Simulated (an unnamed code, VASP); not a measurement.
InSe: VASP beside the unnamed code

```xyz
8
Lattice="4.0080 0.0000 0.0000 -2.0040 3.4711 0.0000 0.0000 0.0000 16.8849" Properties=species:S:1:pos:R:3 pbc="T T T"
In    0.0000    0.0000    9.8307
In    0.0000    0.0000    7.0541
In    0.0000    2.3140   15.4967
In    0.0000    2.3140    1.3882
Se    2.0040    1.1570   14.2189
Se    2.0040    1.1570    2.6660
Se    0.0000    2.3140   11.1083
Se    0.0000    2.3140    5.7765
```

Alike in both runs: functional PBEsol; k mesh 12 × 12 × 2; occupations gaussian, width 0.02 eV; no spin polarisation.

The unnamed code relaxed the structure, and its values are those at the end. VASP's run is a single point on that final structure, the one shown.

```csv
,VASP,unnamed code
version,VASP 6.6.1,unnamed code
potentials or method,"VASP PAW PBE potentials, release 64 (In_d, Se)","scalar-relativistic, plane waves, PAW"
plane-wave cutoff (eV),500,420
valence electrons in the cell,76,116
```

|  | VASP | unnamed code | unnamed code less VASP |
| --- | --- | --- | --- |
| gap on the k mesh at the Fermi level (eV) | 0.37 | 0.38 | +0.012 |
| least direct gap on the mesh (eV) | 0.37 | 0.38 | +0.012 |
| pressure (GPa) | 0.1 | 0.0 | -0.06 |
| rms of the force components (eV/Å) | 0.011 | 0.000 | -0.0110 |

VASP's potentials were made for PBE, not for PBEsol. VASP's potentials hold 76 valence electrons a cell and the unnamed code's 116, so a difference there can come from the potentials and not from the codes.

How long it took:

|  | VASP | unnamed code |
| --- | --- | --- |
| wall time | not given | 26 s |
| run on | 1 core | 4 threads |
| processor | virtual AMD Turin | Intel Xeon Platinum 8375C (Ice Lake) |
| launch command | `mpirun -np 1 vasp_std > vasp.out` | `dft run input.yaml --threads 4 --pin off --max-ram 10240MiB --backend cpu --events-out ev --progress --plain --runs-dir out` |

Each run was timed once on a host shared with other jobs, which can slow it. The unnamed code's time covers its whole relaxation, of 2 steps. The unnamed code was a development build. These times show the scale of the cost.
